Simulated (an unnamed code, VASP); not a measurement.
**Two plane-wave programs on HfSi2B2**

```xyz
10
Lattice="3.3504 -0.0074 0.0192 -1.2958 4.5211 0.0837 -1.0817 -1.0155 8.3086" Properties=species:S:1:pos:R:3 pbc="T T T"
Hf    0.2126    2.1848    6.0871
Hf    0.7603    1.3134    2.3244
Si    0.6234    3.5634    0.7684
Si    1.8036    0.4187    4.7813
Si    0.3495   -0.0652    7.6431
Si   -0.8306    3.0794    3.6302
B    -1.3539    1.1452    7.5852
B     0.9114    3.9902    2.8873
B     2.3269    2.3529    0.8263
B     0.0615   -0.4921    5.5241
```

Change from the starting cell: the structure that the rattled cell fell into.

Alike in both runs: functional PBE; k mesh 6 × 4 × 2; occupations gaussian, width 0.1 eV; no spin polarisation.

The unnamed code relaxed the structure, and its values are those at the end. VASP's run is a single point on that final structure, the one shown.

```csv
,VASP,unnamed code
version,VASP 6.6.1,unnamed code
potentials or method,"VASP PAW PBE potentials, release 64 (Hf_pv, Si, B)","scalar-relativistic, plane waves, PAW"
plane-wave cutoff (eV),520,420
valence electrons in the cell,48,80
```

```csv
,VASP,unnamed code,unnamed code less VASP
gap on the k mesh at the Fermi level (eV),none,none,-
pressure (GPa),-0.3,0.0,+0.26
rms of the force components (eV/Å),0.016,0.013,-0.0031
```

A gap of «none» marks a metal or a gap that the smearing closes. VASP's potentials hold 48 valence electrons a cell and the unnamed code's 80, so a difference there can come from the potentials and not from the codes.

The k mesh is coarse, so the values compare programs but aren't converged. Neither program's run includes spin-orbit coupling.

Time and hardware:

- unnamed code: 59 s of wall time on 1 thread of an Intel Xeon Platinum 8488C (Sapphire Rapids), started by `dft run input.yaml --threads 1 --pin off --max-ram 2560MiB --backend cpu --events-out ev --progress --plain --runs-dir out`.

Each time is that of a single run on a shared host, so it is rough. The unnamed code's time covers its whole relaxation, of 8 steps. The unnamed code was a development build. These times show the scale of the cost.
